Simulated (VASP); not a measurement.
# Zn (P-1) in VASP: relaxation of cell and atoms with PBE

Aim: the relaxation of cell and atoms of Zn with PBE.

All numbers are computed with VASP 6.6.1; they aren't measurements. Logs are shortened: lines on timing, memory, paths and dates and some standing lists are left out, and cuts for length are marked.

### 1 The cell of the first run

The typed cell holds 4 atoms: a = 3.058 Å, b = 4.171 Å, c = 5.083 Å, α = 87.03°, β = 85.02°, γ = 79.06°.

The cell was generated, and may not be a known phase.

### 2 Relaxation of cell and atoms, PBE

INCAR reads:

```
PREC = Accurate
ENCUT = 600
EDIFF = 1E-7
ISMEAR = 0
SIGMA = 0.1
LREAL = False
LASPH = True
NELM = 80
ALGO = Fast
ISIF = 3
LWAVE = False
LCHARG = False
GGA = PE
IBRION = 2
NSW = 100
EDIFFG = -0.01
KPAR = 4
```

KPOINTS reads:

```
Automatic mesh
0
Gamma
  16 12 10
```

POSCAR reads:

```
Zn
1.0
    3.0577434577      0.0000000000      0.0000000000
    0.7916323807      4.0953462745      0.0000000000
    0.4415516723      0.1830978258      5.0606290392
Zn
4
Direct
    0.7697289381      0.2577577395      0.8740752346
    0.2302710619      0.7422422605      0.1259247654
    0.2556026715      0.7524380978      0.6243297775
    0.7443973285      0.2475619022      0.3756702225
```

Potentials or basis: VASP PAW PBE potentials, release 64 (Zn).

Run with:

```bash
cat potpaw_PBE.64/Zn/POTCAR > POTCAR
mpirun -np 4 vasp_std > vasp.out
```

OUTCAR:

```text
PREC = Accurate
   ENCUT = 600
   EDIFF = 1E-7
   ISMEAR = 0
   LREAL = False
   LASPH = True
   NELM = 80
   ISIF = 3
   GGA = PE
   IBRION = 2
   NSW = 100
   EDIFFG = -0.01

 ion  position               nearest neighbor table
   1  0.770  0.258  0.874-   4 2.54   4 2.54   3 2.65   2 2.66   2 2.67   3 2.68   3 2.94
   2  0.230  0.742  0.126-   3 2.54   3 2.54   4 2.65   1 2.66   1 2.67   4 2.68   4 2.94
   3  0.256  0.752  0.624-   2 2.54   2 2.54   4 2.65   1 2.65   4 2.67   1 2.68   1 2.94   4 2.94

   4  0.744  0.248  0.376-   1 2.54   1 2.54   3 2.65   2 2.65   3 2.67   2 2.68   2 2.94   3 2.94

  Warning from LATTYP: Got some problem with cell dimensions!
  Tried to take original basis but could not verify dimensions!
  LATTYP: Found a triclinic cell.
 ALAT       =     3.0577434577
 B/A-ratio  =     1.5307053606
 C/A-ratio  =     1.6623874766
 COS(alpha) =     0.0105396361
 COS(beta)  =     0.0868656812
 COS(gamma) =     0.4841595971

  Lattice vectors:

 A1 = (  -3.0577434577,   0.0000000000,   0.0000000000)
 A2 = (  -2.2661110770,   4.0953462745,   0.0000000000)
 A3 = (  -0.4415516723,  -0.1830978258,  -5.0606290392)

Analysis of symmetry for initial positions (statically):
=====================================================================
 Subroutine PRICEL returns:
 Original cell was already a primitive cell.

 Routine SETGRP: Setting up the symmetry group for a
 triclinic supercell.

 Subroutine GETGRP returns: Found  2 space group operations
 (whereof  2 operations were pure point group operations)
 out of a pool of  2 trial point group operations.

The static configuration has the point symmetry S_2 .

Analysis of symmetry for dynamics (positions and initial velocities):
=====================================================================
 Subroutine PRICEL returns:
 Original cell was already a primitive cell.

 Routine SETGRP: Setting up the symmetry group for a
 triclinic supercell.

 Subroutine GETGRP returns: Found  2 space group operations
 (whereof  2 operations were pure point group operations)
 out of a pool of  2 trial point group operations.

The dynamic configuration has the point symmetry S_2 .

 Subroutine INISYM returns: Found  2 space group operations
 (whereof  2 operations are pure point group operations),
 and found     1 'primitive' translations

----------------------------------------------------------------------------------------

                                     Primitive cell

  volume of cell :      63.3718

  direct lattice vectors                    reciprocal lattice vectors
     3.057743458  0.000000000  0.000000000     0.327038554 -0.063216708 -0.026247642
     0.791632381  4.095346274  0.000000000     0.000000000  0.244179596 -0.008834624
     0.441551672  0.183097826  5.060629039     0.000000000  0.000000000  0.197603893

  length of vectors
     3.057743458  4.171156067  5.083154431     0.334124987  0.244339366  0.197603893

  position of ions in fractional coordinates (direct lattice)
     0.769728938  0.257757740  0.874075235
     0.230271062  0.742242260  0.125924765
     0.255602672  0.752438098  0.624329778
     0.744397328  0.247561902  0.375670222

  ion indices of the primitive-cell ions
   primitive index   ion index
                 1           1
                 2           2
                 3           3
                 4           4

----------------------------------------------------------------------------------------

 KPOINTS: Automatic mesh

Automatic generation of k-mesh.
 Grid dimensions read from file:
 generate k-points for:   16   12   10

 Generating k-lattice:

  Cartesian coordinates                     Fractional coordinates (reciprocal lattice)
     0.020439910 -0.003951044 -0.001640478     0.062500000  0.000000000  0.000000000
     0.000000000  0.020348300 -0.000736219     0.000000000  0.083333333  0.000000000
     0.000000000  0.000000000  0.019760389     0.000000000  0.000000000  0.100000000

  Length of vectors
     0.020882812  0.020361614  0.019760389

  Shift w.r.t. Gamma in fractional coordinates (k-lattice)
     0.000000000  0.000000000  0.000000000

 Subroutine IBZKPT returns following result:
 ===========================================

 Found    964 irreducible k-points:

 Following reciprocal coordinates:
            Coordinates               Weight
  0.000000  0.000000  0.000000      1.000000
  0.062500 -0.000000  0.000000      2.000000
  0.125000 -0.000000  0.000000      2.000000
  0.187500 -0.000000  0.000000      2.000000
  0.250000 -0.000000  0.000000      2.000000
  0.312500 -0.000000  0.000000      2.000000
[... 16 lines left out ...]
 -0.187500  0.083333 -0.000000      2.000000
 -0.125000  0.083333 -0.000000      2.000000
 [... further k-points ...]
   k-points           NKPTS =    964   k-points in BZ     NKDIM =    964   number of bands    NBANDS=     28
   number of dos      NEDOS =    301   number of ions     NIONS =      4
   total plane-waves  NPLWV =  36288
   dimension x,y,z NGX =    24 NGY =   36 NGZ =   42
   dimension x,y,z NGXF=    48 NGYF=   72 NGZF=   84
   ions per type =               4
   NGX,Y,Z   is equivalent  to a cutoff of  13.05, 14.35, 13.74 a.u.
   NGXF,Y,Z  is equivalent  to a cutoff of  26.10, 28.70, 27.47 a.u.
 SYSTEM =  unknown system
   PREC   = accura    normal or accurate (medium, high low for compatibility)
   ISTART =      0    job   : 0-new  1-cont  2-samecut
   ICHARG =      2    charge: 1-file 2-atom 10-const
   ISPIN  =      1    spin polarized calculation?
   LNONCOLLINEAR =      F non collinear calculations
   LSORBIT =      F    spin-orbit coupling
   LASPH  =      T    aspherical Exc in radial PAW
   ENCUT  =  600.0 eV  44.10 Ry    6.64 a.u.   6.11  8.33 10.15*2*pi/ulx,y,z
   NELM   =     80;   NELMIN=  2; NELMDL= -5     # of ELM steps
   EDIFF  = 0.1E-06   stopping-criterion for ELM
   LREAL  =      F    real-space projection
   EDIFFG = -.1E-01   stopping-criterion for IOM
   NSW    =    100    number of steps for IOM
   IBRION =      2    ionic relax: 0-MD 1-quasi-New 2-CG
   NFREE  =      1    steps in history (QN), initial steepest desc. (CG)
   ISIF   =      3    stress and relaxation
   ISYM   =      2    0-nonsym 1-usesym 2-fastsym
   POTIM  = 0.5000    time-step for ionic-motion
   TEBEG  =    0.0;   TEEND  =   0.0 temperature during run
   PSTRESS=    0.0 pullay stress
   NELECT =      48.0000    total number of electrons
   NUPDOWN=      -1.0000    fix difference up-down
   EMIN   =  10.00;   EMAX   =-10.00  energy-range for DOS
   EFERMI =   0.00;   METHOD = LEGACY
   ISMEAR =     0;   SIGMA  =   0.10  broadening in eV -4-tet -1-fermi 0-gaus
   EFERMI_NEDOS =   21; number of points for ismear=-14 and -15
   IALGO  =     68    algorithm
   IMIX   =      4    mixing-type and parameters
     AMIX     =   0.40;   BMIX     =  1.00
     AMIX_MAG =   1.60;   BMIX_MAG =  1.00
  volume/ion in A,a.u.               =      15.84       106.91
  Fermi-wavevector in a.u.,A,eV,Ry     =   1.492301  2.820041 30.299673  2.226963
  Thomas-Fermi vector in A             =   2.604847
   LORBIT       =      0    0 simple, 1 ext, 2 COOP (PROOUT), +10 PAW based schemes
   GGA     = PE    functional components
   LHFCALC =     F    Hartree Fock is set to
   AEXX    =    0.0000 exact exchange contribution
   IVDW    =     0    specifies the selected vdW correction
   LEPSILON=     F    determine dielectric tensor
   LRPA    =     F    only Hartree local field effects (RPA)
 conjugate gradient relaxation of ions
 non-spin polarized calculation
 RMM-DIIS sequential band-by-band and
 Gauss-broadening in eV      SIGMA  =   0.10
  energy-cutoff  :      600.00
  volume of cell :       63.37
 maximum number of plane-waves:      2136
   NGX = 13   NGY = 17   NGZ = 21

--------------------------------------- Ionic step        1  -------------------------------------------

 number of electron      48.0000035 magnetization

 Free energy of the ion-electron system (eV)
  ---------------------------------------------------
  ext. energy  EPLUGINS =         0.00000000
  ---------------------------------------------------
  free energy    TOTEN  =        -4.30316035 eV

  energy without entropy =       -4.29704380  energy(sigma->0) =       -4.30010208

------------------------ aborting loop because EDIFF is reached ----------------------------------------

  FORCE on cell =-STRESS in cart. coord.  units (eV):
  Direction    XX          YY          ZZ          XY          YZ          ZX
  --------------------------------------------------------------------------------------
  -------------------------------------------------------------------------------------
  Total       -0.5401762     -0.8871575      1.5373266      0.2260934     -0.1215738      0.0281132
  in kB      -13.6568272    -22.4292702     38.8669575      5.7161315     -3.0736498      0.7107615
  external PRESSURE =       0.9269534 kB  Pullay stress =       0.0000000 kB
[... 95 lines left out ...]
  FREE ENERGIE OF THE ION-ELECTRON SYSTEM (eV)
  ---------------------------------------------------
  free  energy   TOTEN  =        -4.3418284969 eV

  energy  without entropy=       -4.3369996875  energy(sigma->0) =       -4.33941409

[... ionic steps 4 to 25 ...]

--------------------------------------- Ionic step       26  -------------------------------------------

 number of electron      47.9999980 magnetization

------------------------ aborting loop because EDIFF is reached ----------------------------------------

  FORCE on cell =-STRESS in cart. coord.  units (eV):
  Direction    XX          YY          ZZ          XY          YZ          ZX
  --------------------------------------------------------------------------------------
  -------------------------------------------------------------------------------------
  Total        0.0444935      0.0847671      0.1403490     -0.0412680     -0.0148560      0.0160069
  in kB        1.1394984      2.1709247      3.5944025     -1.0568920     -0.3804679      0.4099437
  external PRESSURE =       2.3016085 kB  Pullay stress =       0.0000000 kB
[... 61 lines left out ...]
  energy  without entropy=       -4.3504865804  energy(sigma->0) =       -4.35297898

--------------------------------------- Ionic step       28  -------------------------------------------

 number of electron      47.9999979 magnetization

 Free energy of the ion-electron system (eV)
  ---------------------------------------------------
  ext. energy  EPLUGINS =         0.00000000
  ---------------------------------------------------
  free energy    TOTEN  =        -4.35556916 eV

  energy without entropy =       -4.35052332  energy(sigma->0) =       -4.35304624

 E-fermi :   2.8138     XC(G=0): -11.3739

 val. band max:        2.8108922898   @ k =   0.4375   0.4167   0.2000
 cond. band min:       2.8151099977   @ k =   0.0625  -0.4167   0.1000
 fundamental gap:      0.0042177078
 Fermi energy:         2.8137938222

 k-point     1 :       0.0000    0.0000    0.0000
  band No.  band energies     occupation
      1      -7.3089      2.00000
      2      -5.5491      2.00000
      3      -5.2969      2.00000
      4      -5.0632      2.00000
      5      -4.9943      2.00000
      6      -4.9907      2.00000
[... 733 lines left out ...]
     27       6.6680      0.00000
     28       7.1422      0.00000

 [... further k-points ...]

------------------------ aborting loop because EDIFF is reached ----------------------------------------

  FORCE on cell =-STRESS in cart. coord.  units (eV):
  Direction    XX          YY          ZZ          XY          YZ          ZX
  --------------------------------------------------------------------------------------
  -------------------------------------------------------------------------------------
  Total       -0.0105424      0.0141779      0.0397748     -0.0234981     -0.0050289      0.0099349
  in kB       -0.2696110      0.3625847      1.0172006     -0.6009416     -0.1286088      0.2540741
  external PRESSURE =       0.3700581 kB  Pullay stress =       0.0000000 kB
[... 19 lines left out ...]
  FREE ENERGIE OF THE ION-ELECTRON SYSTEM (eV)
  ---------------------------------------------------
  free  energy   TOTEN  =        -4.3555691590 eV

  energy  without entropy=       -4.3505233211  energy(sigma->0) =       -4.35304624

 reached required accuracy - stopping structural energy minimisation
```

It took 67 min on 4 MPI ranks of AMD EPYC 9R45 (Zen 5), shared host; peak memory 1.4 GiB.

What came out:

```
Free energy                           : -4.3556 eV
Relaxed volume                        : 15.66 Å³/atom
Relaxed cell                          : a = 3.015 Å, b = 4.052 Å, c = 5.234 Å, α = 88.93°, β = 88.79°, γ = 78.55°
Space group after relaxing (to 0.1 Å) : P-1 (No. 2)
Energy gained by relaxing             : 13.1 meV/atom
Ionic steps                           : 28
Pressure after relaxing               : 0.0 GPa
Largest force after relaxing          : 0.006 eV/Å
Band gap on the k mesh                : zero (bands 24 and 25 overlap by 4.12 eV)
```

Forces on the atoms (eV/Å):
```
Zn  -0.004 -0.004  0.000
Zn   0.004  0.004  0.000
Zn  -0.002 -0.001  0.000
Zn   0.002  0.001  0.000
```

The path:
| step | energy change (eV) | largest force (eV/Å) | pressure (GPa) | volume (Å³) |
| --- | --- | --- | --- | --- |
| 1 | 0.0000 | 0.0112 | 0.09 | 63.37 |
| 2 | -0.0311 | 0.0128 | -0.49 | 63.44 |
| 3 | -0.0387 | 0.0159 | -0.74 | 63.47 |
| 4 | -0.0440 | 0.0150 | 0.08 | 62.71 |
| 5 | -0.0444 | 0.0149 | 0.36 | 62.49 |
| 6 | -0.0465 | 0.0143 | 0.19 | 62.64 |
| 7 | -0.0475 | 0.0150 | -0.03 | 62.84 |
| 8 | -0.0485 | 0.0146 | -0.15 | 62.85 |
| 9 | -0.0504 | 0.0160 | -0.30 | 62.89 |
| 10 | -0.0511 | 0.0157 | 0.05 | 62.58 |
| 11 | -0.0512 | 0.0157 | 0.08 | 62.52 |
| 12 | -0.0511 | 0.0154 | 0.18 | 62.40 |
| 13 | -0.0512 | 0.0160 | 0.20 | 62.47 |
| 14 | -0.0512 | 0.0159 | 0.15 | 62.49 |
| 15 | -0.0515 | 0.0148 | 0.07 | 62.55 |
| 16 | -0.0516 | 0.0144 | -0.02 | 62.62 |
| 17 | -0.0516 | 0.0143 | -0.09 | 62.64 |
| 18 | -0.0518 | 0.0133 | 0.06 | 62.55 |
| 19 | -0.0518 | 0.0128 | 0.09 | 62.51 |
| 20 | -0.0520 | 0.0115 | 0.01 | 62.62 |
| 21 | -0.0520 | 0.0110 | 0.00 | 62.64 |
| 22 | -0.0520 | 0.0110 | -0.01 | 62.70 |
| 23 | -0.0521 | 0.0095 | -0.08 | 62.76 |
| 24 | -0.0522 | 0.0085 | -0.12 | 62.83 |
| 25 | -0.0523 | 0.0079 | -0.08 | 62.74 |
| 26 | -0.0523 | 0.0069 | 0.23 | 62.56 |
| 27 | -0.0523 | 0.0080 | 0.06 | 62.66 |
| 28 | -0.0524 | 0.0057 | 0.04 | 62.65 |

Final structure:
```cif
data_structure
_symmetry_space_group_name_H-M 'P 1'
_symmetry_Int_Tables_number 1
_cell_length_a 3.0148
_cell_length_b 4.0520
_cell_length_c 5.2343
_cell_angle_alpha 88.928
_cell_angle_beta 88.790
_cell_angle_gamma 78.551
_cell_volume 62.65
loop_
_atom_site_label
_atom_site_type_symbol
_atom_site_fract_x
_atom_site_fract_y
_atom_site_fract_z
_atom_site_occupancy
Zn1 Zn 0.75875 0.25367 0.87499 1
Zn2 Zn 0.24125 0.74633 0.12501 1
Zn3 Zn 0.24722 0.74902 0.62493 1
Zn4 Zn 0.75278 0.25098 0.37507 1
```
